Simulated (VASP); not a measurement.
# Mg2Sn (Fm-3m) in VASP: a series of runs

The runs below take Mg2Sn through relaxation of cell and atoms, with r2SCAN.

All numbers are computed with VASP 6.6.1; they aren't measurements. Logs are shortened: lines on timing, memory, paths and dates and some standing lists are left out, and cuts for length are marked.

## (1) The cell of the first run

The structure is cubic, space group Fm-3m (No. 225). Conventional cell: a = 6.762 Å, b = 6.762 Å, c = 6.762 Å, α = 90.00°, β = 90.00°, γ = 90.00°. Mg (site symmetry -43m) has 4 Sn at 2.93 Å and 6 Mg at 3.38 Å within 3.9 Å. Within 3.9 Å of Sn (site symmetry m-3m) lie 8 Mg at 2.93 Å.

## (2) Relaxation of cell and atoms, r2SCAN, target pressure 15 GPa, at which the enthalpy is minimised

The input, POSCAR:

```
Mg2Sn
1.0
    0.0000000000      3.3808439150      3.3808439150
    3.3808439150      0.0000000000      3.3808439150
    3.3808439150      3.3808439150      0.0000000000
Mg Sn
2 1
Direct
    0.2500000000      0.2500000000      0.2500000000
    0.7500000000      0.7500000000      0.7500000000
    0.0000000000      0.0000000000      0.0000000000
```

The input, INCAR.step1:

```
SYSTEM = Mg2Sn
PREC     = Accurate       ! precision mode
ENCUT    = 660            ! plane-wave cutoff, eV
ISMEAR   = 0              ! smearing method
SIGMA    = 0.01           ! smearing width, eV
LREAL    = .FALSE.        ! projectors in reciprocal space
LASPH    = .TRUE.         ! aspherical terms in the spheres
NELM     = 120            ! most SCF steps
GGA      = PE             ! functional
ALGO     = Normal         ! electronic algorithm
EDIFF    = 1E-5           ! SCF threshold, eV
LWAVE    = .TRUE.         ! write WAVECAR
LCHARG   = .FALSE.        ! write CHGCAR
GGA_COMPAT= .FALSE.      
IBRION   = 2              ! ionic algorithm
ISIF     = 3              ! what is computed and relaxed
EDIFFG   = -0.005         ! ionic threshold
NELMIN   = 4            
NSW      = 100            ! ionic steps
```

The input, INCAR.step2:

```
SYSTEM = Mg2Sn
PREC     = Accurate       ! precision mode
ENCUT    = 660            ! plane-wave cutoff, eV
EDIFF    = 1E-7           ! SCF threshold, eV
ISMEAR   = 0              ! smearing method
SIGMA    = 0.01           ! smearing width, eV
LREAL    = .FALSE.        ! projectors in reciprocal space
LASPH    = .TRUE.         ! aspherical terms in the spheres
NELM     = 120            ! most SCF steps
ALGO     = Normal         ! electronic algorithm
ISIF     = 3              ! what is computed and relaxed
LWAVE    = .FALSE.        ! write WAVECAR
LCHARG   = .FALSE.        ! write CHGCAR
METAGGA  = R2SCAN         ! meta-GGA
LMIXTAU  = .TRUE.       
IBRION   = 2              ! ionic algorithm
NSW      = 100            ! ionic steps
EDIFFG   = -0.002         ! ionic threshold
PSTRESS  = 150.0        
ISTART   = 1            
GGA_COMPAT= .FALSE.      
NELMIN   = 4
```

The input, KPOINTS:

```
Automatic mesh
0
G
  12 12 12
  0 0 0
```

Potentials or basis: VASP PAW PBE potentials, release 64 (Mg, Sn_d).

Launch:

```sh
> cat potpaw_PBE.64/Mg/POTCAR potpaw_PBE.64/Sn_d/POTCAR > POTCAR
> cp INCAR.step1 INCAR
> mpirun -np 1 vasp_std > vasp.out
> cp INCAR.step2 INCAR
> mpirun -np 1 vasp_std > vasp.out
```

OUTCAR:

```text
SYSTEM = Mg2Sn
   PREC = Accurate
   ENCUT = 660
   EDIFF = 1E-7
   ISMEAR = 0
   LREAL = .FALSE.
   LASPH = .TRUE.
   NELM = 120
   ISIF = 3
   METAGGA = R2SCAN
   IBRION = 2
   NSW = 100
   EDIFFG = -0.002
   PSTRESS = 150.0
   ISTART = 1
   NELMIN = 4

 ion  position               nearest neighbor table
   1  0.250  0.250  0.250-   3 2.93   3 2.93   3 2.93   3 2.93   2 3.38   2 3.38   2 3.38   2 3.38
                             2 3.38   2 3.38
   2  0.750  0.750  0.750-   3 2.93   3 2.93   3 2.93   3 2.93   1 3.38   1 3.38   1 3.38   1 3.38
                             1 3.38   1 3.38
   3  0.000  0.000  0.000-   2 2.93   2 2.93   2 2.93   1 2.93   2 2.93   1 2.93   1 2.93   1 2.93

  LATTYP: Found a face centered cubic cell.
 ALAT       =     6.7616878300

  Lattice vectors:

 A1 = (   0.0000000000,   3.3808439150,   3.3808439150)
 A2 = (   3.3808439150,   0.0000000000,   3.3808439150)
 A3 = (   3.3808439150,   3.3808439150,   0.0000000000)

Analysis of symmetry for initial positions (statically):
=====================================================================
 Subroutine PRICEL returns:
 Original cell was already a primitive cell.

 Routine SETGRP: Setting up the symmetry group for a
 face centered cubic supercell.

 Subroutine GETGRP returns: Found 48 space group operations
 (whereof 48 operations were pure point group operations)
 out of a pool of 48 trial point group operations.

The static configuration has the point symmetry O_h .

Analysis of symmetry for dynamics (positions and initial velocities):
=====================================================================
 Subroutine PRICEL returns:
 Original cell was already a primitive cell.

 Routine SETGRP: Setting up the symmetry group for a
 face centered cubic supercell.

 Subroutine GETGRP returns: Found 48 space group operations
 (whereof 48 operations were pure point group operations)
 out of a pool of 48 trial point group operations.

The dynamic configuration has the point symmetry O_h .

 Subroutine INISYM returns: Found 48 space group operations
 (whereof 48 operations are pure point group operations),
 and found     1 'primitive' translations

----------------------------------------------------------------------------------------

                                     Primitive cell

  volume of cell :      77.2868

  direct lattice vectors                    reciprocal lattice vectors
     0.000000000  3.380843915  3.380843915    -0.147892069  0.147892069  0.147892069
     3.380843915  0.000000000  3.380843915     0.147892069 -0.147892069  0.147892069
     3.380843915  3.380843915  0.000000000     0.147892069  0.147892069 -0.147892069

  length of vectors
     4.781235317  4.781235317  4.781235317     0.256156577  0.256156577  0.256156577

  position of ions in fractional coordinates (direct lattice)
     0.250000000  0.250000000  0.250000000
     0.750000000  0.750000000  0.750000000
     0.000000000  0.000000000  0.000000000

  ion indices of the primitive-cell ions
   primitive index   ion index
                 1           1
                 2           2
                 3           3

----------------------------------------------------------------------------------------

 KPOINTS: Automatic mesh

Automatic generation of k-mesh.
 Grid dimensions read from file:
 generate k-points for:   12   12   12

 Generating k-lattice:

  Cartesian coordinates                     Fractional coordinates (reciprocal lattice)
    -0.012324339  0.012324339  0.012324339     0.083333333  0.000000000  0.000000000
     0.012324339 -0.012324339  0.012324339     0.000000000  0.083333333  0.000000000
     0.012324339  0.012324339 -0.012324339     0.000000000  0.000000000  0.083333333

  Length of vectors
     0.021346381  0.021346381  0.021346381

  Shift w.r.t. Gamma in fractional coordinates (k-lattice)
     0.000000000  0.000000000  0.000000000

 Subroutine IBZKPT returns following result:
 ===========================================

 Found     72 irreducible k-points:

 Following reciprocal coordinates:
            Coordinates               Weight
  0.000000  0.000000  0.000000      1.000000
  0.083333  0.000000  0.000000      8.000000
  0.166667  0.000000  0.000000      8.000000
  0.250000  0.000000  0.000000      8.000000
  0.333333  0.000000  0.000000      8.000000
  0.416667  0.000000  0.000000      8.000000
[... 16 lines left out ...]
  0.500000  0.166667  0.000000     24.000000
 -0.416667  0.166667  0.000000     24.000000
 [... further k-points ...]
   k-points           NKPTS =     72   k-points in BZ     NKDIM =     72   number of bands    NBANDS=     13
   number of dos      NEDOS =    301   number of ions     NIONS =      3
   total plane-waves  NPLWV =  64000
   dimension x,y,z NGX =    40 NGY =   40 NGZ =   40
   dimension x,y,z NGXF=    80 NGYF=   80 NGZF=   80
   ions per type =               2   1
   NGX,Y,Z   is equivalent  to a cutoff of  13.91, 13.91, 13.91 a.u.
   NGXF,Y,Z  is equivalent  to a cutoff of  27.82, 27.82, 27.82 a.u.
 SYSTEM =  Mg2Sn
   PREC   = accura    normal or accurate (medium, high low for compatibility)
   ISTART =      1    job   : 0-new  1-cont  2-samecut
   ICHARG =      0    charge: 1-file 2-atom 10-const
   ISPIN  =      1    spin polarized calculation?
   LNONCOLLINEAR =      F non collinear calculations
   LSORBIT =      F    spin-orbit coupling
   LASPH  =      T    aspherical Exc in radial PAW
   ENCUT  =  660.0 eV  48.51 Ry    6.96 a.u.  10.02 10.02 10.02*2*pi/ulx,y,z
   NELM   =    120;   NELMIN=  4; NELMDL=  0     # of ELM steps
   EDIFF  = 0.1E-06   stopping-criterion for ELM
   LREAL  =      F    real-space projection
   EDIFFG = -.2E-02   stopping-criterion for IOM
   NSW    =    100    number of steps for IOM
   IBRION =      2    ionic relax: 0-MD 1-quasi-New 2-CG
   NFREE  =      1    steps in history (QN), initial steepest desc. (CG)
   ISIF   =      3    stress and relaxation
   ISYM   =      2    0-nonsym 1-usesym 2-fastsym
   POTIM  = 0.5000    time-step for ionic-motion
   TEBEG  =    0.0;   TEEND  =   0.0 temperature during run
   PSTRESS=  150.0 pullay stress
   NELECT =      18.0000    total number of electrons
   NUPDOWN=      -1.0000    fix difference up-down
   EMIN   =  10.00;   EMAX   =-10.00  energy-range for DOS
   EFERMI =   0.00;   METHOD = LEGACY
   ISMEAR =     0;   SIGMA  =   0.01  broadening in eV -4-tet -1-fermi 0-gaus
   EFERMI_NEDOS =   21; number of points for ismear=-14 and -15
   IALGO  =     38    algorithm
   IMIX   =      4    mixing-type and parameters
     AMIX     =   0.40;   BMIX     =  1.00
     AMIX_MAG =   1.60;   BMIX_MAG =  1.00
  volume/ion in A,a.u.               =      25.76       173.85
  Fermi-wavevector in a.u.,A,eV,Ry     =   1.007234  1.903397 13.803398  1.014521
  Thomas-Fermi vector in A             =   2.140027
   LORBIT       =      0    0 simple, 1 ext, 2 COOP (PROOUT), +10 PAW based schemes
   METAGGA = R2SCAN    functional components
   LHFCALC =     F    Hartree Fock is set to
   AEXX    =    0.0000 exact exchange contribution
   IVDW    =     0    specifies the selected vdW correction
   LEPSILON=     F    determine dielectric tensor
   LRPA    =     F    only Hartree local field effects (RPA)
 conjugate gradient relaxation of ions
 non-spin polarized calculation
 Gauss-broadening in eV      SIGMA  =   0.01
  energy-cutoff  :      660.00
  volume of cell :       77.29
 maximum number of plane-waves:      2996
   NGX = 21   NGY = 21   NGZ = 21

--------------------------------------- Ionic step        1  -------------------------------------------

 number of electron      18.0000002 magnetization

 Free energy of the ion-electron system (eV)
  ---------------------------------------------------
  ext. energy  EPLUGINS =         0.00000000
  ---------------------------------------------------
  free energy    TOTEN  =       -33.83150413 eV

  energy without entropy =      -33.83150413  energy(sigma->0) =      -33.83150413

 E-fermi :   4.3000     XC(G=0):  -9.2952

 val. band max:        4.1856408665   @ k =   0.0000   0.0000   0.0000
 cond. band min:       4.3597336975   @ k =   0.5000   0.5000   0.0000
 fundamental gap:      0.1740928311
 Fermi energy:         4.2999960180

 k-point     1 :       0.0000    0.0000    0.0000
  band No.  band energies     occupation
      1     -17.2721      2.00000
      2     -17.2721      2.00000
      3     -17.2721      2.00000
      4     -17.2248      2.00000
      5     -17.2248      2.00000
      6      -5.3020      2.00000
      7       4.1856      2.00000
      8       4.1856      2.00000
      9       4.1856      2.00000
     10       6.1866      0.00000
     11       6.5822      0.00000
     12       6.5822      0.00000
     13       6.5822      0.00000

 k-point     2 :       0.0833    0.0000    0.0000
  band No.  band energies     occupation
      1     -17.2720      2.00000
      2     -17.2718      2.00000
      3     -17.2718      2.00000
      4     -17.2248      2.00000
      5     -17.2248      2.00000
      6      -5.2423      2.00000
      7       3.4984      2.00000
      8       4.0895      2.00000
      9       4.0895      2.00000
     10       6.2672      0.00000
     11       6.7345      0.00000
[... 462 lines left out ...]
  FREE ENERGIE OF THE ION-ELECTRON SYSTEM (eV)
  ---------------------------------------------------
  free  energy   TOTEN  =       -33.2868579507 eV

  energy  without entropy=      -33.2868579507  energy(sigma->0) =      -33.28685795

  enthalpy is  TOTEN    =       -27.4219642884 eV   P V=        5.8648936623

--------------------------------------- Ionic step        4  -------------------------------------------

 number of electron      17.9999999 magnetization

 Free energy of the ion-electron system (eV)
  ---------------------------------------------------
  ext. energy  EPLUGINS =         0.00000000
  ---------------------------------------------------
  free energy    TOTEN  =       -33.26176927 eV

  energy without entropy =      -33.26176927  energy(sigma->0) =      -33.26176927

 E-fermi :   5.9419     XC(G=0): -10.1664

 val. band max:        5.8604824950   @ k =   0.0000   0.0000   0.0000
 cond. band min:       6.0338943762   @ k =   0.5000   0.5000   0.0000
 fundamental gap:      0.1734118812
 Fermi energy:         5.9419418280

 k-point     1 :       0.0000    0.0000    0.0000
  band No.  band energies     occupation
      1     -15.7645      2.00000
      2     -15.7645      2.00000
      3     -15.7645      2.00000
      4     -15.6866      2.00000
      5     -15.6866      2.00000
      6      -4.7443      2.00000
      7       5.8605      2.00000
      8       5.8605      2.00000
      9       5.8605      2.00000
     10       8.6687      0.00000
     11       8.6687      0.00000
     12       8.6687      0.00000
     13       9.2226      0.00000

 k-point     2 :       0.0833    0.0000    0.0000
  band No.  band energies     occupation
      1     -15.7644      2.00000
      2     -15.7639      2.00000
      3     -15.7639      2.00000
      4     -15.6865      2.00000
      5     -15.6865      2.00000
      6      -4.6708      2.00000
      7       5.1474      2.00000
      8       5.7530      2.00000
      9       5.7530      2.00000
     10       8.7000      0.00000
     11       8.8448      0.00000
[... 376 lines left out ...]
 POSITION                                       TOTAL-FORCE (eV/Angst)
 -----------------------------------------------------------------------------------
      1.57382      1.57382      1.57382        -0.000000     -0.000000      0.000000
      4.72147      4.72147      4.72147         0.000000      0.000000     -0.000000
      3.14765      6.29529      3.14765         0.000000      0.000000     -0.000000
 -----------------------------------------------------------------------------------
    total drift:                               -0.000000     -0.000000      0.000000

  FREE ENERGIE OF THE ION-ELECTRON SYSTEM (eV)
  ---------------------------------------------------
  free  energy   TOTEN  =       -33.2617692670 eV

  energy  without entropy=      -33.2617692670  energy(sigma->0) =      -33.26176927

  enthalpy is  TOTEN    =       -27.4223607458 eV   P V=        5.8394085212

 reached required accuracy - stopping structural energy minimisation
```

Wall time 10 min (1 thread of Intel Xeon 6975P-C (Granite Rapids), shared host); peak memory 0.35 GiB.

What came out:

| Property | Result |
| --- | --- |
| Free energy | -33.2618 eV |
| Relaxed volume | 20.79 Å³/atom |
| Relaxed cell | a = 4.451 Å, b = 4.451 Å, c = 4.451 Å, α = 60.00°, β = 60.00°, γ = 60.00° |
| Space group after relaxing (to 0.1 Å) | Fm-3m (No. 225) |
| Energy change on relaxing (the run minimises the enthalpy) | +189.9 meV/atom |
| Ionic steps | 4 |
| Pressure after relaxing | 15.0 GPa |

The path:
```
step  energy change (eV)  largest force (eV/Å)  pressure (GPa)  volume (Å³)
   1              0.0000                0.0000           -0.21        77.29
   2              2.0091                0.0000           36.90        53.03
   3              0.5446                0.0000           14.55        62.64
   4              0.5697                0.0000           15.00        62.37
```

Final structure:
```yaml
crystal:
  lattice:
    - [0.00000, 3.14765, 3.14765]
    - [3.14765, 0.00000, 3.14765]
    - [3.14765, 3.14765, 0.00000]
  atoms:
    - { symbol: Mg, position: [0.25000, 0.25000, 0.25000] }
    - { symbol: Mg, position: [0.75000, 0.75000, 0.75000] }
    - { symbol: Sn, position: [0.00000, 0.00000, 0.00000] }
```

Caveat: the cell is relaxed towards a set pressure, so the run minimises the enthalpy, not the energy; the volume moved by over 15 % at a fixed basis, so the end points are rough; the PAW data sets were made with another functional, which shifts forces and pressure a little; spin-orbit coupling is left out, which moves the levels of the heavy elements.

## (3) Relaxation of cell and atoms, r2SCAN, target pressure 1 GPa, at which the enthalpy is minimised

POSCAR is that of step 2.

The input, INCAR.step1:

```
PREC = Accurate
ENCUT = 660
ISMEAR = 0
SIGMA = 0.01
LREAL = F
LASPH = T
NELM = 120
GGA = PE
ALGO = Normal
EDIFF = 1E-5
LWAVE = T
LCHARG = F
GGA_COMPAT = F
IBRION = 2
ISIF = 3
EDIFFG = -0.005
NELMIN = 4
NSW = 100
```

The input, INCAR.step2:

```
PREC = Accurate
ENCUT = 660
EDIFF = 1E-7
ISMEAR = 0
SIGMA = 0.01
LREAL = F
LASPH = T
NELM = 120
ALGO = Normal
ISIF = 3
LWAVE = F
LCHARG = F
METAGGA = R2SCAN
LMIXTAU = T
IBRION = 2
NSW = 100
EDIFFG = -0.002
PSTRESS = 10.0
ISTART = 1
GGA_COMPAT = F
NELMIN = 4
```

The input, KPOINTS:

```
Automatic mesh
0
Gamma
  12 12 12
```

Potentials or basis: VASP PAW PBE potentials, release 64 (Mg, Sn_d).

Launch:

```sh
> cat potpaw_PBE.64/Mg/POTCAR potpaw_PBE.64/Sn_d/POTCAR > POTCAR
> cp INCAR.step1 INCAR
> mpirun -np 1 vasp_std > vasp.out
> cp INCAR.step2 INCAR
> mpirun -np 1 vasp_std > vasp.out
```

It took 22 min on 1 thread of Oxide Virtual Turin-like, shared host; peak memory 0.32 GiB.

Results (log left out):

| Item | Value |
| --- | --- |
| Free energy | -33.8270 eV |
| Relaxed volume | 25.12 Å³/atom |
| Relaxed cell | a = 4.741 Å, b = 4.741 Å, c = 4.741 Å, α = 60.00°, β = 60.00°, γ = 60.00° |
| Space group after relaxing (to 0.1 Å) | Fm-3m (No. 225) |
| Energy change on relaxing (the run minimises the enthalpy) | +1.5 meV/atom |
| Ionic steps | 3 |
| Pressure after relaxing | 1.0 GPa |

The path:
```
step  energy change (eV)  largest force (eV/Å)  pressure (GPa)  volume (Å³)
   1              0.0000                0.0000           -0.21        77.29
   2              0.0062                0.0000            1.17        75.13
   3              0.0045                0.0000            1.00        75.37
```

Final structure:
```yaml
crystal:
  lattice:
    - [0.00000, 3.35263, 3.35263]
    - [3.35263, 0.00000, 3.35263]
    - [3.35263, 3.35263, 0.00000]
  atoms:
    - { symbol: Mg, position: [0.25000, 0.25000, 0.25000] }
    - { symbol: Mg, position: [0.75000, 0.75000, 0.75000] }
    - { symbol: Sn, position: [0.00000, 0.00000, 0.00000] }
```

Levels at points of the mesh, in eV from the Fermi level:
```
           k point  band 5  band 6  band 7  band 8  band 9  band 10  band 11  band 12  band 13
(0.00, 0.00, 0.00)  -21.51   -9.70   -0.10   -0.10   -0.10     2.06     2.34     2.34     2.34
(0.50, 0.00, 0.00)  -21.51   -8.33   -5.14   -0.99   -0.99     1.13     2.41     2.41     4.49
(0.50, 0.50, 0.00)  -21.51   -7.77   -4.89   -2.34   -2.34     0.12     0.30     7.92     7.92
```

Caveat: the cell is relaxed towards a set pressure, so the run minimises the enthalpy, not the energy; the PAW data sets were made with another functional, which shifts forces and pressure a little; spin-orbit coupling is left out, which moves the levels of the heavy elements.

[end of part 1 of 2]
